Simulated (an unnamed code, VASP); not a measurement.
## One calculation of Ba3As2, two programs

```
CELL_PARAMETERS angstrom
0.00000 5.70547 5.70547
5.70547 0.00000 5.70547
5.70547 5.70547 0.00000
ATOMIC_POSITIONS crystal
Ba 0.73840 0.26160 0.26160
Ba 0.26160 0.73840 0.73840
Ba 0.26160 0.73840 0.26160
Ba 0.73840 0.26160 0.73840
Ba 0.26160 0.26160 0.73840
Ba 0.73840 0.73840 0.26160
As 0.25000 0.25000 0.25000
As 0.50000 0.50000 0.50000
As 0.75000 0.75000 0.75000
As 0.00000 0.00000 0.00000
```

Alike in both runs: task relaxation of cell and atoms; functional PBE; k mesh 3 × 3 × 3; occupations gaussian, width 0.2 eV; no spin polarisation.

|  | VASP | unnamed code |
| --- | --- | --- |
| version | VASP 6.6.1 | unnamed code |
| potentials or method | VASP PAW PBE potentials, release 64 (Ba_sv, As), cutoff 600 eV | scalar-relativistic, plane waves, PAW |
| valence electrons in the cell | 80 | 120 |

```csv
,VASP,unnamed code,unnamed code less VASP
"gap on the k mesh at the Fermi level, each at its own relaxed structure (eV)",none,none,-
relaxed volume (Å³/atom),47.56,46.55,-1.007
relaxed cell length with the largest relative difference (Å),8.762,8.699,-0.0623
```

A gap of «none» marks a metal or a gap that the smearing closes. VASP's potentials hold 80 valence electrons a cell and the unnamed code's 120, so a difference there can come from the potentials and not from the codes.

Neither program's run includes spin-orbit coupling. Noted on VASP's run: the volume moved by over 15 %.

Cost of the runs:

- unnamed code: 54 s of wall time on 1 thread of an Intel Xeon Platinum 8259CL (Skylake/Cascade Lake), started by `dft run input.yaml --threads 1 --pin off --max-ram 2560MiB --backend cpu --events-out ev --progress --plain --runs-dir out`.

Each time is that of a single run on a shared host, so it is rough. The unnamed code's time covers its whole relaxation, of 5 steps. The unnamed code was a development build. These times show the scale of the cost.
